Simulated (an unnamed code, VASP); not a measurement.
Two plane-wave programs on CsCl

```
Cs Cl
1.0
     4.18078    0.00000    0.00000
     0.00000    4.18078    0.00000
     0.00000    0.00000    4.18078
Cs Cl
1 1
Direct
  0.00000 0.00000 0.00000
  0.50000 0.50000 0.50000
```

Alike in both runs: task single point; functional PBE; k mesh 6 × 6 × 6; occupations gaussian, width 0.02 eV; no spin polarisation.

|  | VASP | unnamed code |
| --- | --- | --- |
| version | VASP 6.6.1 | unnamed code |
| potentials or method | VASP PAW PBE potentials, release 64 (Cs_sv, Cl) | scalar-relativistic, plane waves, PAW |
| plane-wave cutoff (eV) | 500 | 420 |
| valence electrons in the cell | 16 | 16 |

|  | VASP | unnamed code | unnamed code less VASP |
| --- | --- | --- | --- |
| gap on the k mesh at the Fermi level (eV) | 5.07 | 5.09 | +0.011 |
| least direct gap on the mesh (eV) | 5.07 | 5.09 | +0.011 |
| pressure (GPa) | 0.3 | 0.3 | -0.01 |

With one functional, cell and mesh, what is left measures potentials, basis and numerics.

Neither program's run includes spin-orbit coupling.

Run times:

- unnamed code: 6 s of wall time on 1 thread (processor not recorded), started by `dft run input.yaml --threads 1 --pin off --max-ram 1331MiB --backend cpu --events-out ev --progress --plain --runs-dir out`.

Each time is that of a single run on a host shared with other jobs, which can slow it. A run may also have computed things that aren't shown. The unnamed code was a development build. These times show the scale of the cost.
